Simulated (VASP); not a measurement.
# Be2C (Fm-3m) in VASP: a series of runs

The runs below take Be2C through elastic constants, with LDA.

Everything below comes from runs of VASP 6.6.1. Logs are shortened: lines on timing, memory, paths and dates and some standing lists are left out, and cuts for length are marked.

### Step 1. The cell of the first run

Symmetry: Fm-3m, No. 225, cubic system. Conventional cell: a = 4.268 Å, b = 4.268 Å, c = 4.268 Å, α = 90.00°, β = 90.00°, γ = 90.00°. Be (site symmetry -43m) has 4 C at 1.85 Å and 6 Be at 2.13 Å within 2.5 Å. C (site symmetry m-3m) has 8 Be at 1.85 Å within 2.5 Å.

### Step 2. Elastic constants, LDA

INCAR reads:

```
SYSTEM = Be2C
ALGO     = Normal         ! electronic algorithm
EDIFF    = 1E-8           ! SCF threshold, eV
ENCUT    = 600            ! plane-wave cutoff, eV
GGA      = CA             ! functional
GGA_COMPAT= .FALSE.      
IBRION   = 6              ! ionic algorithm
ISIF     = 3              ! what is computed and relaxed
ISMEAR   = 0              ! smearing method
LASPH    = .TRUE.         ! aspherical terms in the spheres
LCHARG   = .TRUE.         ! write CHGCAR
LREAL    = .FALSE.        ! projectors in reciprocal space
LWAVE    = .FALSE.        ! write WAVECAR
NELM     = 120            ! most SCF steps
NFREE    = 2            
NSW      = 1              ! ionic steps
POTIM    = 0.015          ! step
PREC     = Accurate       ! precision mode
SIGMA    = 0.01           ! smearing width, eV
```

KPOINTS reads:

```
k-points
0
G
  10 10 10
  0 0 0
```

POSCAR reads:

```
Be2C
1.0
    0.0000000000      2.1341536118      2.1341536118
    2.1341536118      0.0000000000      2.1341536118
    2.1341536118      2.1341536118      0.0000000000
Be C
2 1
Direct
    0.2500000000      0.2500000000      0.2500000000
    0.7500000000      0.7500000000      0.7500000000
    0.0000000000      0.0000000000      0.0000000000
```

Potentials or basis: VASP PAW LDA potentials, release 64 (Be, C).

On the command line:

```bash
> cat potpaw_LDA.64/Be/POTCAR potpaw_LDA.64/C/POTCAR > POTCAR
> mpirun -np 1 vasp_std > vasp.out
```

OUTCAR:

```text
SYSTEM = Be2C
   EDIFF = 1E-8
   ENCUT = 600
   GGA = CA
   IBRION = 6
   ISIF = 3
   ISMEAR = 0
   LASPH = .TRUE.
   LREAL = .FALSE.
   NELM = 120
   NFREE = 2
   NSW = 1
   POTIM = 0.015
   PREC = Accurate

 ion  position               nearest neighbor table
   1  0.250  0.250  0.250-   3 1.85   3 1.85   3 1.85   3 1.85   2 2.13   2 2.13   2 2.13   2 2.13
                             2 2.13   2 2.13
   2  0.750  0.750  0.750-   3 1.85   3 1.85   3 1.85   3 1.85   1 2.13   1 2.13   1 2.13   1 2.13
                             1 2.13   1 2.13
   3  0.000  0.000  0.000-   2 1.85   2 1.85   2 1.85   1 1.85   1 1.85   1 1.85   2 1.85   1 1.85

  LATTYP: Found a face centered cubic cell.
 ALAT       =     4.2683072236

  Lattice vectors:

 A1 = (   0.0000000000,   2.1341536118,   2.1341536118)
 A2 = (   2.1341536118,   0.0000000000,   2.1341536118)
 A3 = (   2.1341536118,   2.1341536118,   0.0000000000)

Analysis of symmetry for initial positions (statically):
=====================================================================
 Subroutine PRICEL returns:
 Original cell was already a primitive cell.

 Routine SETGRP: Setting up the symmetry group for a
 face centered cubic supercell.

 Subroutine GETGRP returns: Found 48 space group operations
 (whereof 48 operations were pure point group operations)
 out of a pool of 48 trial point group operations.

The static configuration has the point symmetry O_h .

Analysis of symmetry for dynamics (positions and initial velocities):
=====================================================================
 Subroutine PRICEL returns:
 Original cell was already a primitive cell.

 Routine SETGRP: Setting up the symmetry group for a
 face centered cubic supercell.

 Subroutine GETGRP returns: Found 48 space group operations
 (whereof 48 operations were pure point group operations)
 out of a pool of 48 trial point group operations.

The dynamic configuration has the point symmetry O_h .

 Subroutine INISYM returns: Found 48 space group operations
 (whereof 48 operations are pure point group operations),
 and found     1 'primitive' translations

----------------------------------------------------------------------------------------

                                     Primitive cell

  volume of cell :      19.4405

  direct lattice vectors                    reciprocal lattice vectors
     0.000000000  2.134153612  2.134153612    -0.234284916  0.234284916  0.234284916
     2.134153612  0.000000000  2.134153612     0.234284916 -0.234284916  0.234284916
     2.134153612  2.134153612  0.000000000     0.234284916  0.234284916 -0.234284916

  length of vectors
     3.018148982  3.018148982  3.018148982     0.405793378  0.405793378  0.405793378

  position of ions in fractional coordinates (direct lattice)
     0.250000000  0.250000000  0.250000000
     0.750000000  0.750000000  0.750000000
     0.000000000  0.000000000  0.000000000

  ion indices of the primitive-cell ions
   primitive index   ion index
                 1           1
                 2           2
                 3           3

----------------------------------------------------------------------------------------

 KPOINTS: k-points

Automatic generation of k-mesh.
 Grid dimensions read from file:
 generate k-points for:   10   10   10

 Generating k-lattice:

  Cartesian coordinates                     Fractional coordinates (reciprocal lattice)
    -0.023428492  0.023428492  0.023428492     0.100000000  0.000000000  0.000000000
     0.023428492 -0.023428492  0.023428492     0.000000000  0.100000000  0.000000000
     0.023428492  0.023428492 -0.023428492     0.000000000  0.000000000  0.100000000

  Length of vectors
     0.040579338  0.040579338  0.040579338
[... 77 lines left out ...]
  Thomas-Fermi vector in A             =   2.352999
   LORBIT       =      0    0 simple, 1 ext, 2 COOP (PROOUT), +10 PAW based schemes
   GGA     = CA    functional components
   LHFCALC =     F    Hartree Fock is set to
   AEXX    =    0.0000 exact exchange contribution
   IVDW    =     0    specifies the selected vdW correction
   LEPSILON=     F    determine dielectric tensor
   LRPA    =     F    only Hartree local field effects (RPA)
 finite differences with symmetry
 non-spin polarized calculation
 Gauss-broadening in eV      SIGMA  =   0.01
  energy-cutoff  :      600.00
  volume of cell :       19.44
 maximum number of plane-waves:       662
   NGX = 13   NGY = 13   NGZ = 13

--------------------------------------- Ionic step        1  -------------------------------------------

 number of electron       7.9999999 magnetization

 Free energy of the ion-electron system (eV)
  ---------------------------------------------------
  ext. energy  EPLUGINS =         0.00000000
  ---------------------------------------------------
  free energy    TOTEN  =       -19.43244202 eV

  energy without entropy =      -19.43244202  energy(sigma->0) =      -19.43244202

------------------------ aborting loop because EDIFF is reached ----------------------------------------

  FORCE on cell =-STRESS in cart. coord.  units (eV):
  Direction    XX          YY          ZZ          XY          YZ          ZX
  --------------------------------------------------------------------------------------
  -------------------------------------------------------------------------------------
  Total        0.0588901      0.0588901      0.0588901     -0.0000000     -0.0000000      0.0000000
  in kB        4.8533974      4.8533974      4.8533974     -0.0000000     -0.0000000      0.0000000
  external PRESSURE =       4.8533974 kB  Pullay stress =       0.0000000 kB
[... 92 lines left out ...]
  FREE ENERGIE OF THE ION-ELECTRON SYSTEM (eV)
  ---------------------------------------------------
  free  energy   TOTEN  =       -19.4231034979 eV

  energy  without entropy=      -19.4231034979  energy(sigma->0) =      -19.42310350

[... ionic steps 4 to 14 ...]

--------------------------------------- Ionic step       15  -------------------------------------------

 number of electron       7.9999999 magnetization

------------------------ aborting loop because EDIFF is reached ----------------------------------------
[... 69 lines left out ...]
--------------------------------------- Ionic step       17  -------------------------------------------

 number of electron       8.0000000 magnetization

 Free energy of the ion-electron system (eV)
  ---------------------------------------------------
  ext. energy  EPLUGINS =         0.00000000
  ---------------------------------------------------
  free energy    TOTEN  =       -19.43109137 eV

  energy without entropy =      -19.43109137  energy(sigma->0) =      -19.43109137

 E-fermi :   7.9887     XC(G=0): -11.6913

 val. band max:        7.9455347846   @ k =   0.0000   0.0000   0.0000
 cond. band min:       9.1417480390   @ k =   0.5000   0.5000   0.0000
 fundamental gap:      1.1962132545
 Fermi energy:         7.9887197703

 k-point     1 :       0.0000    0.0000    0.0000
  band No.  band energies     occupation
      1      -7.2300      2.00000
      2       7.9408      2.00000
      3       7.9408      2.00000
      4       7.9455      2.00000
      5      12.0464      0.00000
      6      12.0506      0.00000
      7      12.0506      0.00000
      8      15.2901      0.00000
[... 243 lines left out ...]
 k-point    24 :       0.4000    0.3000    0.0000
  band No.  band energies     occupation
      1      -4.7044      2.00000
      2       2.3749      2.00000
      3       3.6522      2.00000
      4       3.7609      2.00000
      5      10.7345      0.00000
      6      13.9644      0.00000
      7      18.4048      0.00000
      8      18.6221      0.00000

 [... further k-points ...]

------------------------ aborting loop because EDIFF is reached ----------------------------------------

  FORCE on cell =-STRESS in cart. coord.  units (eV):
  Direction    XX          YY          ZZ          XY          YZ          ZX
  --------------------------------------------------------------------------------------
  -------------------------------------------------------------------------------------
  Total        0.0628408      0.0624308      0.0624308     -0.0000000      0.0000000      0.0000000
  in kB        5.1789952      5.1452050      5.1452050     -0.0000000      0.0000000      0.0000000
  external PRESSURE =       5.1564684 kB  Pullay stress =       0.0000000 kB
[... 18 lines left out ...]
  FREE ENERGIE OF THE ION-ELECTRON SYSTEM (eV)
  ---------------------------------------------------
  free  energy   TOTEN  =       -19.4310913722 eV

  energy  without entropy=      -19.4310913722  energy(sigma->0) =      -19.43109137

 INTERNAL STRAIN TENSORS FROM STRAINED CELLS
 ============================================

 INTERNAL STRAIN TENSOR FOR ION    1 for displacements in x,y,z  (eV/Angst):
          X           Y           Z          XY          YZ          ZX
  --------------------------------------------------------------------------------
  x     0.00000     0.00000     0.00000     0.00000     1.41579    -0.00000
  y     0.00000     0.00000    -0.00000    -0.00000     0.00000     1.41581
  z     0.00000     0.00000     0.00000     1.41596    -0.00000    -0.00000

 INTERNAL STRAIN TENSORS FROM DISPLACED ATOMS
 ============================================

 INTERNAL STRAIN TENSOR FOR ION    1 for displacements in x,y,z  (eV/Angst):
          X           Y           Z          XY          YZ          ZX
  --------------------------------------------------------------------------------
  x     0.00000    -0.00000    -0.00000     0.00000     1.40935     0.00000
  y    -0.00000     0.00000    -0.00000     0.00000     0.00000     1.40935
  z    -0.00000    -0.00000     0.00000     1.40935     0.00000     0.00000

 INTERNAL STRAIN TENSOR FOR ION    3 for displacements in x,y,z  (eV/Angst):
          X           Y           Z          XY          YZ          ZX
  --------------------------------------------------------------------------------
  x     0.00000     0.00000     0.00000     0.00000     0.00000     0.00000
  y     0.00000     0.00000     0.00000     0.00000     0.00000     0.00000
  z     0.00000     0.00000     0.00000     0.00000     0.00000     0.00000

 Eigenvectors and eigenvalues of the dynamical matrix
 ----------------------------------------------------

   1 f  =   21.654354 THz   136.058316 2PiTHz  722.311484 cm-1    89.555170 meV
             X         Y         Z           dx          dy          dz
      1.067077  1.067077  1.067077    -0.000000    0.133602    0.694371
      3.201230  3.201230  3.201230    -0.000000   -0.133602   -0.694371
      0.000000  0.000000  0.000000     0.000000    0.000000   -0.000000
[... 43 lines left out ...]
   9 f/i=    0.001254 THz     0.007881 2PiTHz    0.041838 cm-1     0.005187 meV
             X         Y         Z           dx          dy          dz
      1.067077  1.067077  1.067077    -0.529275    0.135925   -0.038551
      3.201230  3.201230  3.201230    -0.529275    0.135925   -0.038551
      0.000000  0.000000  0.000000    -0.610915    0.156892   -0.044497

--------------------------------------------------------------------------------------------------------

 ELASTIC MODULI CONTR FROM IONIC RELAXATION (kBar)
 Direction    XX          YY          ZZ          XY          YZ          ZX
 --------------------------------------------------------------------------------
 XX          -0.0000      0.0000      0.0000      0.0000     -0.0000      0.0000
 YY           0.0000     -0.0000     -0.0000      0.0000      0.0000     -0.0000
 ZZ           0.0000     -0.0000     -0.0000     -0.0000      0.0000      0.0000
 XY           0.0000      0.0000     -0.0000    -18.9326     -0.0000     -0.0000
 YZ          -0.0000      0.0000      0.0000     -0.0000    -18.9326     -0.0000
 ZX           0.0000     -0.0000      0.0000     -0.0000     -0.0000    -18.9326
 --------------------------------------------------------------------------------

 TOTAL ELASTIC MODULI (kBar)
 Direction    XX          YY          ZZ          XY          YZ          ZX
 --------------------------------------------------------------------------------
 XX        6072.4779    217.8852    217.8852      0.0000     -0.0000     -0.0000
 YY         217.8852   6072.4779    217.8852      0.0000      0.0000      0.0000
 ZZ         217.8852    217.8852   6072.4779     -0.0000      0.0000     -0.0000
 XY           0.0000      0.0000     -0.0000   2251.1930     -0.0000     -0.0000
 YZ          -0.0000      0.0000      0.0000     -0.0000   2251.1930     -0.0000
 ZX          -0.0000      0.0000     -0.0000     -0.0000     -0.0000   2251.1930
 --------------------------------------------------------------------------------
```

Run time: 1.9 min. Hardware: 1 thread of Intel Xeon Platinum 8559C (Emerald Rapids), shared host; peak memory 0.22 GiB.

What came out:

| Quantity | Value |
| --- | --- |
| Elastic constants C11, C12, C44 | 608, 22, 225 GPa |
| Voigt bulk modulus | 217 GPa |
| Highest phonon frequency at Γ | 722 cm⁻¹ |

Phonon frequencies in cm⁻¹ (negative: imaginary):
| q point | frequencies |
| --- | --- |
| (0.000, 0.000, 0.000) | 0 0 0 673 673 673 722 722 722 |

Elastic tensor in Voigt notation (GPa, in the Cartesian axes of the cell as first typed):
```
608  22  22   0   0   0
 22 608  22   0   0   0
 22  22 608   0   0   0
  0   0   0 225   0   0
  0   0   0   0 225   0
  0   0   0   0   0 225
```

Clamped-ion elastic tensor (GPa):
```
608  22  22   0   0   0
 22 608  22   0   0   0
 22  22 608   0   0   0
  0   0   0 227   0   0
  0   0   0   0 227   0
  0   0   0   0   0 227
```

Note on the elastic constants: the cell is under a pressure of 0.49 GPa, the mean of the first three numbers on OUTCAR's first "in kB" line. With IBRION = 6, VASP's tables follow a convention in which the nine constants of the upper-left block (C11, C12, …, C33) lack the cell's pressure, while stability, moduli and sound speeds follow from the slopes of stress against strain, which include it. So 0.49 GPa was added to those nine, and the others, such as C44, are unchanged. That makes C11 608 GPa in place of 607. The table in the OUTCAR excerpt is as VASP printed it.

### Step 3. Elastic constants, LDA

INCAR reads:

```
PREC = Accurate
ENCUT = 600
EDIFF = 1E-8
ISMEAR = 0
SIGMA = 0.01
LREAL = False
LASPH = True
NELM = 120
ALGO = Normal
ISIF = 3
LWAVE = False
LCHARG = True
GGA = CA
NBANDS = 11
IBRION = 6
NFREE = 2
POTIM = 0.015
NSW = 1
GGA_COMPAT = False
```

KPOINTS reads:

```
Automatic mesh
0
Gamma
  10 10 10
```

POSCAR is that of step 2.

Potentials or basis: VASP PAW LDA potentials, release 64 (Be, C).

On the command line:

```bash
> cat potpaw_LDA.64/Be/POTCAR potpaw_LDA.64/C/POTCAR > POTCAR
> mpirun -np 1 vasp_std > vasp.out
```

It took 2.4 min on 1 thread of Intel Xeon Platinum 8559C (Emerald Rapids), shared host; peak memory 0.23 GiB.

Results (log left out):

```
Elastic constants C11, C12, C44 : 608, 22, 225 GPa
Voigt bulk modulus              : 217 GPa
Highest phonon frequency at Γ   : 722 cm⁻¹
```

Phonon frequencies in cm⁻¹ (negative: imaginary):
```
              q point                    frequencies
(0.000, 0.000, 0.000)  0 0 0 673 673 673 722 722 722
```

Elastic tensor in Voigt notation (GPa, in the Cartesian axes of the cell as first typed):
```
608  22  22   0   0   0
 22 608  22   0   0   0
 22  22 608   0   0   0
  0   0   0 225   0   0
  0   0   0   0 225   0
  0   0   0   0   0 225
```

Clamped-ion elastic tensor (GPa):
```
608  22  22   0   0   0
 22 608  22   0   0   0
 22  22 608   0   0   0
  0   0   0 227   0   0
  0   0   0   0 227   0
  0   0   0   0   0 227
```

Note on the elastic constants: here the cell is under a pressure of 0.48 GPa, so 0.48 GPa was added to the nine constants of the upper-left block (C11, C12, …, C33). That makes C11 608 GPa in place of 607.
